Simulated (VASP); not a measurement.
TiCo, 2 atoms in the cell. Symmetry: Pm-3m, No. 221, cubic system. The conventional cell has a = 2.986 Å, b = 2.986 Å, c = 2.986 Å, α = 90.00°, β = 90.00°, γ = 90.00°. Co (site symmetry m-3m) has 8 Ti at 2.59 Å and 6 Co at 2.99 Å within 3.4 Å. Ti (site symmetry m-3m) has 8 Co at 2.59 Å and 6 Ti at 2.99 Å within 3.4 Å. 

| Quantity | Value |
| --- | --- |
| Program | VASP 6.6.1 |
| Task | relaxation of cell and atoms |
| Functional | PBEsol |
| Potentials or basis | VASP PAW PBE potentials, release 64 (Co, Ti_sv) |
| Cutoff | 600 eV |
| k mesh | 9 × 9 × 9 |
| Occupations | fermi-dirac, width 0.05 eV |
| Spin | collinear spin, ferromagnetic start |
| Starting moments | [2.0, 1.0] μB |
| Dipole correction | no |
| Further INCAR settings | ALGO = Normal; EDIFF = 1e-07; IBRION = 2; EDIFFG = -0.01; NSW = 60; ISIF = 3 |

Potentials or basis: VASP PAW PBE potentials, release 64 (Co, Ti_sv).

Command:

```sh
$ cat potpaw_PBE.64/Co/POTCAR potpaw_PBE.64/Ti_sv/POTCAR > POTCAR
$ mpirun -np 1 vasp_std > vasp.out
```

Hardware: 1 thread of Intel(R) Xeon(R) Platinum 8259CL CPU @ 2.50GHz (Skylake/Cascade Lake), with other jobs on the host.

How long does it take, and how much memory?

It took 98 s on 1 thread of Intel(R) Xeon(R) Platinum 8259CL CPU @ 2.50GHz (Skylake/Cascade Lake), with other jobs on the host, peak memory 0.17 GiB. Counts: scf iterations 46, k points 35, ion steps 3.
